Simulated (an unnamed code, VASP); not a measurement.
Cu in VASP and in the unnamed code

INCAR

```
ALGO = Normal
DIPOL = 0.5 0.5 0.500
EDIFF = 1E-7
ENCUT = 520
GGA = PE
IDIPOL = 3
ISIF = 2
ISMEAR = -1
LASPH = True
LCHARG = False
LDIPOL = True
LREAL = False
LWAVE = False
NBANDS = 36
NELM = 80
PREC = Accurate
SIGMA = 0.1
```

KPOINTS

```
k-points
0
Gamma
  14 14 1
```

The input POSCAR:

```
Cu
1.0
    2.5665139635      0.0000000000      0.0000000000
    0.0000000000      2.5665139635      0.0000000000
    0.0000000000      0.0000000000     23.2592000000
Cu
5
Direct
    0.0000000000      0.0000000000      0.3439499703
    0.5000000000      0.5000000000      0.4219749849
    0.0000000000      0.0000000000      0.5000000000
    0.5000000000      0.5000000000      0.5780250151
    0.0000000000      0.0000000000      0.6560500297
```

Input for the unnamed code:

```yaml
crystal:
  lattice:
    - [2.5665139635, 0.0, 0.0]
    - [0.0, 2.5665139635, 0.0]
    - [0.0, 0.0, 23.2592]
  atoms:
    - { symbol: Cu, position: [0.0, 0.0, 0.3439499703] }
    - { symbol: Cu, position: [0.5, 0.5, 0.4219749849] }
    - { symbol: Cu, position: [0.0, 0.0, 0.5] }
    - { symbol: Cu, position: [0.5, 0.5, 0.5780250151] }
    - { symbol: Cu, position: [0.0, 0.0, 0.6560500297] }
kpoints:
  mp_grid: { grid: [14, 14, 1] }
scf:
  occupations: { method: fermi_dirac, width: 0.1 }
hamiltonian:
  xc: pbe
  pseudopotentials: { kind: all_electron, lapw: { basis_error: 0.001 } }
output:
  forces: true
  stress: true
  eigenvalues: true
  populations: true
  dos: { projected: true, de: 0.2, e_range: [-14, 8] }
efield:
  axis: 3
  amplitude: 0
  dipole_correction: true
```

Alike in both runs: task single point; functional PBE; k mesh 14 × 14 × 1; occupations fermi-dirac, width 0.1 eV; no spin polarisation.

|  | VASP | unnamed code |
| --- | --- | --- |
| version | VASP 6.6.1 | unnamed code |
| potentials or method | VASP PAW PBE potentials, release 64 (Cu), cutoff 520 eV | all-electron LAPW, scalar-relativistic |

```tsv
	VASP	unnamed code	unnamed code less VASP
rms of the force components (eV/Å)	0.106	0.113	+0.0071
```

Atom by atom the forces differ by 0.011 eV/Å (rms over components). The unnamed code ran all-electron here, and VASP with PAW potentials.

Time and hardware:

|  | VASP | unnamed code |
| --- | --- | --- |
| wall time | not given | 78 s |
| run on | 1 core | 2 threads |
| processor | AMD EPYC 9R45 (Zen 5) | Intel Xeon Platinum 8488C (Sapphire Rapids) |
| launch command | `mpirun -np 1 vasp_std > vasp.out` | `dft run input.yaml --threads 2 --pin off --max-ram 4096MiB --backend cpu --events-out ev --progress --plain --runs-dir out` |

Each run was timed once on a host shared with other jobs, which can slow it. A time includes anything else that the run computed. The unnamed code was a development build. These times show the scale of the cost.
